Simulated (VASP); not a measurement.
# Co (Fm-3m) in VASP: single point with PBE

Aim: the single point of Co with PBE.

All numbers are computed with VASP 6.6.1; they aren't measurements. Logs are shortened: lines on timing, memory, paths and dates and some standing lists are left out, and cuts for length are marked.

### Step 1. The cell of the first run

Symmetry: Fm-3m, No. 225, cubic system. Conventional cell: a = 3.589 Å, b = 3.589 Å, c = 3.589 Å, α = 90.00°, β = 90.00°, γ = 90.00°. Co (site symmetry m-3m) has 12 Co at 2.54 Å within 3.3 Å.

### Step 2. Single point, PBE

Input file INCAR:

```
SYSTEM = Co
ALGO = Normal
EDIFF = 1E-7
ENCUT = 520
GGA = PE
ISIF = 2
ISMEAR = -1
ISYM = 0
LASPH = .True.
LCHARG = .False.
LREAL = .False.
LWAVE = .False.
NBANDS = 16
NELM = 100
PREC = Accurate
SIGMA = 0.05
```

Input file KPOINTS:

```
k-points
0
Gamma
  13 8 10
  0 0 0
```

Input file POSCAR:

```
Co
1.0
    0.0000000000     -1.7945000000     -1.7945000000
   -3.5890000000     -1.7945000000     -1.7945000000
    0.0000000000      1.7945000000     -1.7945000000
Co
2
Direct
    0.0000000000      0.0000000000      0.0000000000
    0.0000000000      0.5000000000      0.5000000000
```

Potentials or basis: VASP PAW PBE potentials, release 64 (Co).

Launch:

```
$ cat potpaw_PBE.64/Co/POTCAR > POTCAR
$ mpirun -np 1 vasp_std > vasp.out
```

OUTCAR:

```text
SYSTEM = Co
   EDIFF = 1E-7
   ENCUT = 520
   GGA = PE
   ISIF = 2
   ISMEAR = -1
   ISYM = 0
   LASPH = .True.
   LREAL = .False.
   NELM = 100
   PREC = Accurate

 ion  position               nearest neighbor table
   1  0.000  0.000  0.000-   2 2.54   2 2.54   2 2.54   2 2.54   2 2.54   2 2.54   2 2.54   2 2.54

   2  0.000  0.500  0.500-   1 2.54   1 2.54   1 2.54   1 2.54   1 2.54   1 2.54   1 2.54   1 2.54

IMPORTANT INFORMATION: All symmetrisations will be switched off!
NOSYMM: (Re-)initialisation of all symmetry stuff for point group C_1.

----------------------------------------------------------------------------------------

                                     Primitive cell

  volume of cell :      23.1148

  direct lattice vectors                    reciprocal lattice vectors
     0.000000000 -1.794500000 -1.794500000     0.278629145 -0.278629145 -0.278629145
    -3.589000000 -1.794500000 -1.794500000    -0.278629145  0.000000000  0.000000000
     0.000000000  1.794500000 -1.794500000     0.000000000  0.278629145 -0.278629145

  length of vectors
     2.537806238  4.395609343  2.537806238     0.482599835  0.278629145  0.394041115

  position of ions in fractional coordinates (direct lattice)
     0.000000000  0.000000000  0.000000000
     0.000000000  0.500000000  0.500000000

  ion indices of the primitive-cell ions
   primitive index   ion index
                 1           1
                 2           2

----------------------------------------------------------------------------------------

 KPOINTS: k-points

Automatic generation of k-mesh.
 Grid dimensions read from file:
 generate k-points for:   13    8   10

 Generating k-lattice:

  Cartesian coordinates                     Fractional coordinates (reciprocal lattice)
     0.021433011 -0.021433011 -0.021433011     0.076923077  0.000000000  0.000000000
    -0.034828643  0.000000000  0.000000000     0.000000000  0.125000000  0.000000000
     0.000000000  0.027862914 -0.027862914     0.000000000  0.000000000  0.100000000

  Length of vectors
     0.037123064  0.034828643  0.039404112

  Shift w.r.t. Gamma in fractional coordinates (k-lattice)
     0.000000000  0.000000000  0.000000000

 -----------------------------------------------------------------------------
|                                                                             |
|           W    W    AA    RRRRR   N    N  II  N    N   GGGG   !!!           |
|           W    W   A  A   R    R  NN   N  II  NN   N  G    G  !!!           |
|           W    W  A    A  R    R  N N  N  II  N N  N  G       !!!           |
|           W WW W  AAAAAA  RRRRR   N  N N  II  N  N N  G  GGG   !            |
|           WW  WW  A    A  R   R   N   NN  II  N   NN  G    G                |
|           W    W  A    A  R    R  N    N  II  N    N   GGGG   !!!           |
|                                                                             |
|     Your reciprocal lattice and k-lattice belong to different lattice       |
|     classes:                                                                |
|                                                                             |
|        The reciprocal lattice is simple tetragonal,                         |
|        whereas your k-lattice is simple monoclinic.                         |
|                                                                             |
|     Results are often still useful ...                                      |
|                                                                             |
 -----------------------------------------------------------------------------

 WARNING: IBZKPT: internal override: KBLOWUP is changed to .FALSE.
      ... skipping the blow-up phase ...

 Subroutine IBZKPT returns following result:
 ===========================================

 Found    522 irreducible k-points:

 Following reciprocal coordinates:
            Coordinates               Weight
  0.000000  0.000000  0.000000      1.000000
  0.076923  0.000000  0.000000      2.000000
  0.153846  0.000000  0.000000      2.000000
  0.230769  0.000000  0.000000      2.000000
  0.307692  0.000000  0.000000      2.000000
  0.384615  0.000000  0.000000      2.000000
[... 16 lines left out ...]
  0.153846  0.250000  0.000000      2.000000
  0.230769  0.250000  0.000000      2.000000
 [... further k-points ...]
   k-points           NKPTS =    522   k-points in BZ     NKDIM =    522   number of bands    NBANDS=     16
   number of dos      NEDOS =    301   number of ions     NIONS =      2
   total plane-waves  NPLWV =  14400
   dimension x,y,z NGX =    20 NGY =   36 NGZ =   20
   dimension x,y,z NGXF=    40 NGYF=   72 NGZF=   40
   ions per type =               2
   NGX,Y,Z   is equivalent  to a cutoff of  13.10, 13.62, 13.10 a.u.
   NGXF,Y,Z  is equivalent  to a cutoff of  26.20, 27.23, 26.20 a.u.
 SYSTEM =  Co
   PREC   = accura    normal or accurate (medium, high low for compatibility)
   ISTART =      0    job   : 0-new  1-cont  2-samecut
   ICHARG =      2    charge: 1-file 2-atom 10-const
   ISPIN  =      1    spin polarized calculation?
   LNONCOLLINEAR =      F non collinear calculations
   LSORBIT =      F    spin-orbit coupling
   LASPH  =      T    aspherical Exc in radial PAW
   ENCUT  =  520.0 eV  38.22 Ry    6.18 a.u.   4.72  8.17  4.72*2*pi/ulx,y,z
   NELM   =    100;   NELMIN=  2; NELMDL= -5     # of ELM steps
   EDIFF  = 0.1E-06   stopping-criterion for ELM
   LREAL  =      F    real-space projection
   EDIFFG = 0.1E-05   stopping-criterion for IOM
   NSW    =      0    number of steps for IOM
   IBRION =     -1    ionic relax: 0-MD 1-quasi-New 2-CG
   NFREE  =      0    steps in history (QN), initial steepest desc. (CG)
   ISIF   =      2    stress and relaxation
   ISYM   =      0    0-nonsym 1-usesym 2-fastsym
   POTIM  = 0.5000    time-step for ionic-motion
   TEBEG  =    0.0;   TEEND  =   0.0 temperature during run
   PSTRESS=    0.0 pullay stress
   NELECT =      18.0000    total number of electrons
   NUPDOWN=      -1.0000    fix difference up-down
   EMIN   =  10.00;   EMAX   =-10.00  energy-range for DOS
   EFERMI =   0.00;   METHOD = LEGACY
   ISMEAR =    -1;   SIGMA  =   0.05  broadening in eV -4-tet -1-fermi 0-gaus
   EFERMI_NEDOS =   21; number of points for ismear=-14 and -15
   IALGO  =     38    algorithm
   IMIX   =      4    mixing-type and parameters
     AMIX     =   0.40;   BMIX     =  1.00
     AMIX_MAG =   1.60;   BMIX_MAG =  1.00
  volume/ion in A,a.u.               =      11.56        77.99
  Fermi-wavevector in a.u.,A,eV,Ry     =   1.506152  2.846215 30.864743  2.268495
  Thomas-Fermi vector in A             =   2.616907
   LORBIT       =      0    0 simple, 1 ext, 2 COOP (PROOUT), +10 PAW based schemes
   GGA     = PE    functional components
   LHFCALC =     F    Hartree Fock is set to
   AEXX    =    0.0000 exact exchange contribution
   IVDW    =     0    specifies the selected vdW correction
   LEPSILON=     F    determine dielectric tensor
   LRPA    =     F    only Hartree local field effects (RPA)
 non-spin polarized calculation
  energy-cutoff  :      520.00
  volume of cell :       23.11
 maximum number of plane-waves:       649
   NGX =  9   NGY = 17   NGZ =  9

 number of electron      18.0000002 magnetization

 Free energy of the ion-electron system (eV)
  ---------------------------------------------------
  ext. energy  EPLUGINS =         0.00000000
  ---------------------------------------------------
  free energy    TOTEN  =       -13.50043380 eV

  energy without entropy =      -13.45512786  energy(sigma->0) =      -13.47778083

 E-fermi :   9.1893     XC(G=0): -13.0532

 val. band max:        9.1880894005   @ k =  -0.0769  -0.3750   0.1000
 cond. band min:       9.1900245428   @ k =   0.3846   0.0000   0.2000
 fundamental gap:      0.0019351423
 Fermi energy:         9.1892881644

 k-point     1 :       0.0000    0.0000    0.0000
  band No.  band energies     occupation
      1       0.8310      2.00000
      2       5.0904      2.00000
      3       5.6702      2.00000
      4       7.5584      2.00000
      5       7.5606      2.00000
      6       7.5631      2.00000
[... 8 lines left out ...]
     15      23.8009      0.00000
     16      28.6950      0.00000

 k-point     2 :       0.0769    0.0000    0.0000
  band No.  band energies     occupation
      1       1.0551      2.00000
      2       5.1788      2.00000
      3       5.7473      2.00000
      4       7.4959      2.00000
      5       7.6130      2.00000
      6       7.6137      2.00000
[... 8 lines left out ...]
     15      24.1523      0.00000
     16      29.3963      0.00000

 k-point     3 :       0.1538    0.0000    0.0000
  band No.  band energies     occupation
      1       1.7071      2.00000
      2       5.4226      2.00000
      3       5.9594      2.00000
      4       7.3349      2.00000
      5       7.7278      2.00000
      6       7.7288      2.00000
[... 8 lines left out ...]
     15      25.1513      0.00000
     16      28.1775      0.00000

 k-point     4 :       0.2308    0.0000    0.0000
  band No.  band energies     occupation
      1       2.7078      2.00000
      2       5.6860      2.00000
      3       6.2770      2.00000
      4       7.1868      2.00000
      5       7.6325      2.00000
      6       7.7775      2.00000
[... 8 lines left out ...]
     15      24.5108      0.00000
     16      26.6696      0.00000
[... 324 lines left out ...]
 k-point    22 :       0.0769    0.2500    0.0000
  band No.  band energies     occupation
      1       1.3539      2.00000
      2       5.1836      2.00000
      3       5.8435      2.00000
      4       7.3924      2.00000
      5       7.6882      2.00000
      6       7.6924      2.00000
[... 8 lines left out ...]
     15      24.6184      0.00000
     16      29.5035      0.00000

 k-point    23 :       0.1538    0.2500    0.0000
  band No.  band energies     occupation
      1       1.5340      2.00000
      2       5.4132      2.00000
      3       5.9061      2.00000
      4       7.3679      2.00000
      5       7.7060      2.00000
      6       7.7101      2.00000
[... 8 lines left out ...]
     15      24.8876      0.00000
     16      29.0824      0.00000

 k-point    24 :       0.2308    0.2500    0.0000
  band No.  band energies     occupation
      1       2.1325      2.00000
      2       5.7292      2.00000
      3       6.0805      2.00000
      4       7.2015      2.00000
      5       7.7808      2.00000
      6       7.8476      2.00000
[... 8 lines left out ...]
     15      25.7956      0.00000
     16      28.0365      0.00000

 [... further k-points ...]
[... 5 lines left out ...]
  --------------------------------------------------------------------------------------
  -------------------------------------------------------------------------------------
  Total       -3.2020577     -3.2410046     -3.2410047     -0.0031244      0.0398937     -0.0031244
  in kB     -221.9470408   -224.6466001   -224.6466068     -0.2165663      2.7651864     -0.2165609
  external PRESSURE =    -223.7467492 kB  Pullay stress =       0.0000000 kB

 VOLUME and BASIS-vectors are now :
 -----------------------------------------------------------------------------
  energy-cutoff  :      520.00
  volume of cell :       23.11
      direct lattice vectors                 reciprocal lattice vectors
     0.000000000 -1.794500000 -1.794500000     0.278629145 -0.278629145 -0.278629145
    -3.589000000 -1.794500000 -1.794500000    -0.278629145  0.000000000  0.000000000
     0.000000000  1.794500000 -1.794500000     0.000000000  0.278629145 -0.278629145

 POSITION                                       TOTAL-FORCE (eV/Angst)
 -----------------------------------------------------------------------------------
      0.00000      0.00000      0.00000         0.000000     -0.000000      0.000000
     -1.79450      0.00000     -1.79450        -0.000000      0.000000     -0.000000
 -----------------------------------------------------------------------------------
    total drift:                                0.000000     -0.000000     -0.000000

  FREE ENERGIE OF THE ION-ELECTRON SYSTEM (eV)
  ---------------------------------------------------
  free  energy   TOTEN  =       -13.5004337994 eV

  energy  without entropy=      -13.4551278639  energy(sigma->0) =      -13.47778083
```

Run time: 3.2 min. Hardware: 1 thread of AMD EPYC 9R45 (Zen 5), shared host; peak memory 0.24 GiB.

What came out:

| Quantity | Value |
| --- | --- |
| Free energy | -13.5004 eV |
| Pressure | -22.4 GPa |
| Band gap on the k mesh | zero (band 9 reaches 9.64 eV, above the bottom of band 10 at 8.45 eV) |

Caveat: the run has no spin polarisation.
